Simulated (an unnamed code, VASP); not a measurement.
# GaSb: VASP beside the unnamed code

Contents of INCAR:

```
SYSTEM = GaSb
  PREC = Accurate
  ENCUT = 520
  EDIFF = 1E-6
  ISMEAR = 0
  SIGMA = 0.15
  LREAL = .FALSE.
  LASPH = .TRUE.
  NELM = 60
  ALGO = Normal
  ISIF = 2
  LWAVE = .FALSE.
  LCHARG = .FALSE.
  GGA = PE
  NBANDS = 16
```

File KPOINTS:

```
Automatic mesh
0
G
  18 18 18
  0 0 0
```

POSCAR

```
GaSb
1.0
   -1.6574287381      2.7508007202      3.0563099530
    1.6574287381     -2.7508007202      3.0563099530
    1.6574287381      2.7508007202     -3.0563099530
Ga Sb
1 1
Direct
    0.0000000000      0.0000000000      0.0000000000
    0.5000000000      0.5000000000      0.0000000000
```

Input for the unnamed code:

```yaml
crystal:
  lattice:
    - [-1.6574287381, 2.7508007202, 3.056309953]
    - [1.6574287381, -2.7508007202, 3.056309953]
    - [1.6574287381, 2.7508007202, -3.056309953]
  atoms:
    - { symbol: Ga, position: [0.0, 0.0, 0.0] }
    - { symbol: Sb, position: [0.5, 0.5, 0.0] }
basis:
  ecutwfc: 420
kpoints:
  mp_grid: { grid: [18, 18, 18] }
hamiltonian:
  xc: pbe
  pseudopotentials: { kind: paw, paw: { folder: soft_1 } }
scf:
  occupations: { method: gaussian, width: 0.15 }
output:
  forces: true
  stress: true
  eigenvalues: true
```

Change from the starting cell: volume 27.869 Å^3 an atom, stretch along a over the lengths across it, relative to the relaxed cell 0.9736.

Alike in both runs: task single point; functional PBE; k mesh 18 × 18 × 18; occupations gaussian, width 0.15 eV; no spin polarisation.

|  | VASP | unnamed code |
| --- | --- | --- |
| version | VASP 6.6.1 | unnamed code |
| potentials or method | VASP PAW PBE potentials, release 64 (Ga_d, Sb) | scalar-relativistic, plane waves, PAW |
| plane-wave cutoff (eV) | 520 | 420 |
| valence electrons in the cell | 18 | 28 |

The unnamed code gave:

```
gap on the k mesh at the Fermi level (eV)                     : none
pressure (GPa)                                                : -5.4
traceless stress, the component that is largest in VASP (GPa) : -0.63
```

Task: What did VASP give for the same quantities?

Result: gap on the k mesh at the Fermi level (eV): none; pressure (GPa): -5.5; traceless stress, the component that is largest in VASP (GPa): -0.62.

A gap of «none» marks a metal or a gap that the smearing closes. VASP's potentials hold 18 valence electrons a cell and the unnamed code's 28, so a difference there can come from the potentials and not from the codes.

Neither program's run includes spin-orbit coupling.

Time and hardware:

|  | VASP | unnamed code |
| --- | --- | --- |
| wall time | not given | 15 s |
| run on | 1 core | 2 threads |
| processor | Intel Xeon 8259CL | Intel Xeon Platinum 8488C (Sapphire Rapids) |
| launch command | `mpirun -np 1 vasp_std > vasp.out` | `dft run input.yaml --threads 2 --pin off --max-ram 4096MiB --backend cpu --events-out ev --progress --plain --runs-dir out` |

Each run was timed once on a shared host, so it is rough. A time includes anything else that the run computed. The unnamed code was a development build.
